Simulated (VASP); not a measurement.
# Ti (P6_3/mmc) in VASP: relaxation of cell and atoms with r2SCAN

Aim: the relaxation of cell and atoms of Ti with r2SCAN.

Program: VASP 6.6.1. These are calculated values, not measurements. Logs are shortened: lines on timing, memory, paths and dates and some standing lists are left out, and cuts for length are marked.

### 1 The cell of the first run

Symmetry: P6_3/mmc, No. 194, hexagonal system. The conventional cell has a = 2.920 Å, b = 2.920 Å, c = 4.768 Å, α = 90.00°, β = 90.00°, γ = 120.00°. Within 3.8 Å of Ti (site symmetry -6m2) lie 12 Ti at 2.92 Å.

### 2 Relaxation of cell and atoms, r2SCAN

POSCAR reads:

```
Ti
1.0
    2.9200000000      0.0000000000      0.0000000000
   -1.4600000000      2.5287941791      0.0000000000
    0.0000000000      0.0000000000      4.7683600000
Ti
2
Direct
    0.3333333333      0.6666666667      0.2500000000
    0.6666666667      0.3333333333      0.7500000000
```

INCAR.step1 reads:

```
SYSTEM = Ti
PREC     = Accurate       ! precision mode
ENCUT    = 550            ! plane-wave cutoff, eV
ISMEAR   = -1             ! smearing method
SIGMA    = 0.1            ! smearing width, eV
LREAL    = .FALSE.        ! projectors in reciprocal space
LASPH    = .TRUE.         ! aspherical terms in the spheres
NELM     = 120            ! most SCF steps
GGA      = PE             ! functional
ALGO     = Normal         ! electronic algorithm
EDIFF    = 1E-5           ! SCF threshold, eV
LWAVE    = .TRUE.         ! write WAVECAR
LCHARG   = .FALSE.        ! write CHGCAR
GGA_COMPAT= .FALSE.      
IBRION   = 2              ! ionic algorithm
ISIF     = 3              ! what is computed and relaxed
EDIFFG   = -0.005         ! ionic threshold
NELMIN   = 4            
NSW      = 100            ! ionic steps
```

INCAR.step2 reads:

```
SYSTEM = Ti
PREC     = Accurate       ! precision mode
ENCUT    = 550            ! plane-wave cutoff, eV
EDIFF    = 1E-7           ! SCF threshold, eV
ISMEAR   = -1             ! smearing method
SIGMA    = 0.1            ! smearing width, eV
LREAL    = .FALSE.        ! projectors in reciprocal space
LASPH    = .TRUE.         ! aspherical terms in the spheres
NELM     = 120            ! most SCF steps
ALGO     = Normal         ! electronic algorithm
ISIF     = 3              ! what is computed and relaxed
LWAVE    = .FALSE.        ! write WAVECAR
LCHARG   = .FALSE.        ! write CHGCAR
METAGGA  = R2SCAN         ! meta-GGA
LMIXTAU  = .TRUE.       
IBRION   = 2              ! ionic algorithm
NSW      = 50             ! ionic steps
EDIFFG   = -0.02          ! ionic threshold
ISTART   = 1            
GGA_COMPAT= .FALSE.      
NELMIN   = 4
```

KPOINTS reads:

```
Automatic mesh
0
G
  8 8 4
  0 0 0
```

Potentials or basis: VASP PAW PBE potentials, release 64 (Ti_sv).

On the command line:

```console
$ cat potpaw_PBE.64/Ti_sv/POTCAR > POTCAR
$ cp INCAR.step1 INCAR
$ mpirun -np 1 vasp_std > vasp.out
$ cp INCAR.step2 INCAR
$ mpirun -np 1 vasp_std > vasp.out
```

OUTCAR:

```text
SYSTEM = Ti
   PREC = Accurate
   ENCUT = 550
   EDIFF = 1E-7
   ISMEAR = -1
   LREAL = .FALSE.
   LASPH = .TRUE.
   NELM = 120
   ISIF = 3
   METAGGA = R2SCAN
   IBRION = 2
   NSW = 50
   EDIFFG = -0.02
   ISTART = 1
   NELMIN = 4

 ion  position               nearest neighbor table
   1  0.333  0.667  0.250-   2 2.92   2 2.92   2 2.92   2 2.92   2 2.92   2 2.92
   2  0.667  0.333  0.750-   1 2.92   1 2.92   1 2.92   1 2.92   1 2.92   1 2.92

  LATTYP: Found a hexagonal cell.
 ALAT       =     2.9200000000
 C/A-ratio  =     1.6330000000

  Lattice vectors:

 A1 = (   2.9200000000,   0.0000000000,   0.0000000000)
 A2 = (  -1.4600000000,   2.5287941791,   0.0000000000)
 A3 = (   0.0000000000,   0.0000000000,   4.7683600000)

Analysis of symmetry for initial positions (statically):
=====================================================================
 Subroutine PRICEL returns:
 Original cell was already a primitive cell.

 Routine SETGRP: Setting up the symmetry group for a
 hexagonal supercell.

 Subroutine GETGRP returns: Found 24 space group operations
 (whereof 12 operations were pure point group operations)
 out of a pool of 24 trial point group operations.

The static configuration has the point symmetry D_3d.
 The point group associated with its full space group is D_6h.

Analysis of symmetry for dynamics (positions and initial velocities):
=====================================================================
 Subroutine PRICEL returns:
 Original cell was already a primitive cell.

 Routine SETGRP: Setting up the symmetry group for a
 hexagonal supercell.

 Subroutine GETGRP returns: Found 24 space group operations
 (whereof 12 operations were pure point group operations)
 out of a pool of 24 trial point group operations.

The dynamic configuration has the point symmetry D_3d.
 The point group associated with its full space group is D_6h.

 Subroutine INISYM returns: Found 24 space group operations
 (whereof 12 operations are pure point group operations),
 and found     1 'primitive' translations

----------------------------------------------------------------------------------------

                                     Primitive cell

  volume of cell :      35.2099

  direct lattice vectors                    reciprocal lattice vectors
     2.920000000  0.000000000  0.000000000     0.342465753  0.197722695  0.000000000
    -1.460000000  2.528794179  0.000000000     0.000000000  0.395445390  0.000000000
     0.000000000  0.000000000  4.768360000     0.000000000  0.000000000  0.209715709

  length of vectors
     2.920000000  2.920000000  4.768360000     0.395445390  0.395445390  0.209715709

  position of ions in fractional coordinates (direct lattice)
     0.333333333  0.666666667  0.250000000
     0.666666667  0.333333333  0.750000000

  ion indices of the primitive-cell ions
   primitive index   ion index
                 1           1
                 2           2

----------------------------------------------------------------------------------------

 KPOINTS: Automatic mesh

Automatic generation of k-mesh.
 Grid dimensions read from file:
 generate k-points for:    8    8    4

 Generating k-lattice:

  Cartesian coordinates                     Fractional coordinates (reciprocal lattice)
     0.042808219  0.024715337  0.000000000     0.125000000  0.000000000  0.000000000
     0.000000000  0.049430674  0.000000000     0.000000000  0.125000000  0.000000000
     0.000000000  0.000000000  0.052428927     0.000000000  0.000000000  0.250000000

  Length of vectors
     0.049430674  0.049430674  0.052428927

  Shift w.r.t. Gamma in fractional coordinates (k-lattice)
     0.000000000  0.000000000  0.000000000

 Subroutine IBZKPT returns following result:
 ===========================================

 Found     30 irreducible k-points:

 Following reciprocal coordinates:
            Coordinates               Weight
  0.000000  0.000000  0.000000      1.000000
  0.125000  0.000000  0.000000      6.000000
  0.250000  0.000000  0.000000      6.000000
  0.375000  0.000000  0.000000      6.000000
  0.500000  0.000000  0.000000      3.000000
  0.125000  0.125000  0.000000      6.000000
[... 16 lines left out ...]
  0.250000  0.000000  0.500000      6.000000
  0.375000  0.000000  0.500000      6.000000
 [... further k-points ...]
   k-points           NKPTS =     30   k-points in BZ     NKDIM =     30   number of bands    NBANDS=     16
   number of dos      NEDOS =    301   number of ions     NIONS =      2
   total plane-waves  NPLWV =  20736
   dimension x,y,z NGX =    24 NGY =   24 NGZ =   36
   dimension x,y,z NGXF=    48 NGYF=   48 NGZF=   72
   ions per type =               2
   NGX,Y,Z   is equivalent  to a cutoff of  13.66, 13.66, 12.55 a.u.
   NGXF,Y,Z  is equivalent  to a cutoff of  27.33, 27.33, 25.10 a.u.
 SYSTEM =  Ti
   PREC   = accura    normal or accurate (medium, high low for compatibility)
   ISTART =      1    job   : 0-new  1-cont  2-samecut
   ICHARG =      0    charge: 1-file 2-atom 10-const
   ISPIN  =      1    spin polarized calculation?
   LNONCOLLINEAR =      F non collinear calculations
   LSORBIT =      F    spin-orbit coupling
   LASPH  =      T    aspherical Exc in radial PAW
   ENCUT  =  550.0 eV  40.42 Ry    6.36 a.u.   5.58  5.58  9.12*2*pi/ulx,y,z
   NELM   =    120;   NELMIN=  4; NELMDL=  0     # of ELM steps
   EDIFF  = 0.1E-06   stopping-criterion for ELM
   LREAL  =      F    real-space projection
   EDIFFG = -.2E-01   stopping-criterion for IOM
   NSW    =     50    number of steps for IOM
   IBRION =      2    ionic relax: 0-MD 1-quasi-New 2-CG
   NFREE  =      1    steps in history (QN), initial steepest desc. (CG)
   ISIF   =      3    stress and relaxation
   ISYM   =      2    0-nonsym 1-usesym 2-fastsym
   POTIM  = 0.5000    time-step for ionic-motion
   TEBEG  =    0.0;   TEEND  =   0.0 temperature during run
   PSTRESS=    0.0 pullay stress
   NELECT =      24.0000    total number of electrons
   NUPDOWN=      -1.0000    fix difference up-down
   EMIN   =  10.00;   EMAX   =-10.00  energy-range for DOS
   EFERMI =   0.00;   METHOD = LEGACY
   ISMEAR =    -1;   SIGMA  =   0.10  broadening in eV -4-tet -1-fermi 0-gaus
   EFERMI_NEDOS =   21; number of points for ismear=-14 and -15
   IALGO  =     38    algorithm
   IMIX   =      4    mixing-type and parameters
     AMIX     =   0.40;   BMIX     =  1.00
     AMIX_MAG =   1.60;   BMIX_MAG =  1.00
  volume/ion in A,a.u.               =      17.60       118.80
  Fermi-wavevector in a.u.,A,eV,Ry     =   1.440755  2.722632 28.242631  2.075775
  Thomas-Fermi vector in A             =   2.559464
   LORBIT       =      0    0 simple, 1 ext, 2 COOP (PROOUT), +10 PAW based schemes
   METAGGA = R2SCAN    functional components
   LHFCALC =     F    Hartree Fock is set to
   AEXX    =    0.0000 exact exchange contribution
   IVDW    =     0    specifies the selected vdW correction
   LEPSILON=     F    determine dielectric tensor
   LRPA    =     F    only Hartree local field effects (RPA)
 conjugate gradient relaxation of ions
 non-spin polarized calculation
  energy-cutoff  :      550.00
  volume of cell :       35.21
 maximum number of plane-waves:      1050
 NGX is ok and might be reduce to    24

--------------------------------------- Ionic step        1  -------------------------------------------

 number of electron      23.9999992 magnetization

 Free energy of the ion-electron system (eV)
  ---------------------------------------------------
  ext. energy  EPLUGINS =         0.00000000
  ---------------------------------------------------
  free energy    TOTEN  =       -25.92934679 eV

  energy without entropy =      -25.87181902  energy(sigma->0) =      -25.90058290

------------------------ aborting loop because EDIFF is reached ----------------------------------------

  FORCE on cell =-STRESS in cart. coord.  units (eV):
  Direction    XX          YY          ZZ          XY          YZ          ZX
  --------------------------------------------------------------------------------------
  -------------------------------------------------------------------------------------
  Total       -0.0394344     -0.0394344     -0.9186615      0.0000000      0.0000000      0.0000000
  in kB       -1.7944056     -1.7944056    -41.8023548      0.0000000      0.0000000      0.0000000
  external PRESSURE =     -15.1303887 kB  Pullay stress =       0.0000000 kB
[... 93 lines left out ...]
  energy  without entropy=      -25.8835019780  energy(sigma->0) =      -25.91102844

--------------------------------------- Ionic step        4  -------------------------------------------

 number of electron      24.0000002 magnetization

 Free energy of the ion-electron system (eV)
  ---------------------------------------------------
  ext. energy  EPLUGINS =         0.00000000
  ---------------------------------------------------
  free energy    TOTEN  =       -25.94091404 eV

  energy without entropy =      -25.88519641  energy(sigma->0) =      -25.91305522

 E-fermi :   8.3768     XC(G=0): -12.3941

 val. band max:        8.3453759352   @ k =   0.1250   0.0000   0.0000
 cond. band min:       8.4252514710   @ k =   0.0000   0.0000   0.2500
 fundamental gap:      0.0798755358
 Fermi energy:         8.3768230917

 k-point     1 :       0.0000    0.0000    0.0000
  band No.  band energies     occupation
      1     -50.8370      2.00000
      2     -50.6924      2.00000
      3     -26.3951      2.00000
      4     -25.7351      2.00000
      5     -25.7351      2.00000
      6     -25.6554      2.00000
[... 8 lines left out ...]
     15       9.7941      0.00000
     16       9.7941      0.00000
[... 420 lines left out ...]
  band No.  band energies     occupation
      1     -50.7013      2.00000
      2     -50.7013      2.00000
      3     -26.2364      2.00000
      4     -26.2364      2.00000
      5     -25.8214      2.00000
      6     -25.8214      2.00000
[... 8 lines left out ...]
     15      10.2635      0.00000
     16      10.2635      0.00000

 [... further k-points ...]

------------------------ aborting loop because EDIFF is reached ----------------------------------------

  FORCE on cell =-STRESS in cart. coord.  units (eV):
  Direction    XX          YY          ZZ          XY          YZ          ZX
  --------------------------------------------------------------------------------------
  -------------------------------------------------------------------------------------
  Total       -0.0269178     -0.0269178     -0.0219720     -0.0000000      0.0000000      0.0000000
  in kB       -1.2410745     -1.2410745     -1.0130449     -0.0000000      0.0000000      0.0000000
  external PRESSURE =      -1.1650646 kB  Pullay stress =       0.0000000 kB
[... 17 lines left out ...]
  FREE ENERGIE OF THE ION-ELECTRON SYSTEM (eV)
  ---------------------------------------------------
  free  energy   TOTEN  =       -25.9409140370 eV

  energy  without entropy=      -25.8851964074  energy(sigma->0) =      -25.91305522

 reached required accuracy - stopping structural energy minimisation
```

Run time: 6.4 min. Hardware: 1 thread of Intel Xeon (Emerald Rapids), shared host; peak memory 0.17 GiB.

What came out:

```yaml
Free_energy: -25.9409 eV
Relaxed_volume: 17.37 Å³/atom
Relaxed_cell: a = 2.939 Å, b = 2.939 Å, c = 4.645 Å, α = 90.00°, β = 90.00°, γ = 120.00°
Space_group_after_relaxing_to_0.1_Å: P6_3/mmc (No. 194)
Energy_gained_by_relaxing: 5.8 meV/atom
Ionic_steps: 4
Pressure_after_relaxing: -0.1 GPa
Band_gap_on_the_k_mesh: zero (bands 12 and 13 overlap by 1.22 eV)
```

Step by step:
| step | energy change (eV) | largest force (eV/Å) | pressure (GPa) | volume (Å³) |
| --- | --- | --- | --- | --- |
| 1 | 0.0000 | 0.0000 | -1.51 | 35.21 |
| 2 | -0.0091 | 0.0000 | 1.25 | 34.36 |
| 3 | -0.0092 | 0.0000 | 0.97 | 34.45 |
| 4 | -0.0116 | 0.0000 | -0.12 | 34.75 |

Final structure:
```
CELL_PARAMETERS angstrom
2.93928 0.00000 0.00000
-1.46964 2.54549 0.00000
0.00000 0.00000 4.64450
ATOMIC_POSITIONS crystal
Ti 0.33333 0.66667 0.25000
Ti 0.66667 0.33333 0.75000
```

Levels at points of the mesh, in eV from the Fermi level:
| k point | band 9 | band 10 | band 11 | band 12 | band 13 | band 14 | band 15 | band 16 |
| --- | --- | --- | --- | --- | --- | --- | --- | --- |
| (0.00, 0.00, 0.00) | -6.60 | -2.84 | 0.60 | 0.88 | 0.88 | 1.01 | 1.42 | 1.42 |
| (0.50, 0.00, 0.00) | -2.51 | -2.27 | -1.91 | -0.83 | 0.63 | 0.73 | 1.29 | 3.55 |
| (0.00, 0.00, 0.50) | -4.66 | -4.66 | 0.09 | 0.09 | 0.80 | 0.80 | 0.80 | 0.80 |
| (0.50, 0.00, 0.50) | -2.66 | -2.66 | -0.85 | -0.85 | 1.26 | 1.26 | 1.93 | 1.93 |

Caveat: the PAW data sets were made with another functional, which shifts forces and pressure a little.

The gap in the log of VASP goes by the Fermi energy; the results here count the filled bands.